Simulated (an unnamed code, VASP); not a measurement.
ZrS4: VASP beside the unnamed code

```xyz
10
Lattice="5.1173 0.0000 0.0153 0.0000 9.3313 0.0000 -0.5144 0.0000 5.1193" Properties=species:S:1:pos:R:3 pbc="T T T"
Zr    1.4530    2.8859    4.5032
Zr    3.1500    7.5515    0.6314
S     1.1554    2.3530    1.8890
S     3.4476    7.0186    3.2456
S     3.9579    2.2439    3.9476
S     0.6451    6.9096    1.1871
S     2.5687    0.4649    0.1195
S     2.0343    5.1306    5.0151
S     4.8249    8.3821    2.4086
S    -0.2219    3.7164    2.7260
```

Change from the starting cell: the structure that the rattled cell fell into.

Alike in both runs: functional PBE; k mesh 4 × 2 × 4; occupations gaussian, width 0.1 eV; no spin polarisation.

The unnamed code relaxed the structure, and its values are those at the end. VASP's run is a single point on that final structure, the one shown.

|  | VASP | unnamed code |
| --- | --- | --- |
| version | VASP 6.6.1 | unnamed code |
| potentials or method | VASP PAW PBE potentials, release 64 (Zr_sv, S), cutoff 520 eV | scalar-relativistic, plane waves, PAW |
| valence electrons in the cell | 72 | 72 |

|  | VASP | unnamed code | unnamed code less VASP |
| --- | --- | --- | --- |
| gap on the k mesh at the Fermi level (eV) | 0.94 | 0.93 | -0.015 |
| least direct gap on the mesh (eV) | 1.06 | 1.05 | -0.013 |
| pressure (GPa) | -0.2 | 0.0 | +0.21 |
| rms of the force components (eV/Å) | 0.052 | 0.011 | -0.0411 |

Cost of the runs:

- unnamed code: 80 s of wall time on 1 thread of an Arm Neoverse V2, started by `dft run input.yaml --threads 1 --pin off --max-ram 2048MiB --backend cpu --events-out ev --progress --plain --runs-dir out`.

Each time is that of a single run on a host shared with other jobs, which can slow it. The unnamed code's time covers its whole relaxation, of 5 steps. The unnamed code was a development build. These times show the scale of the cost.
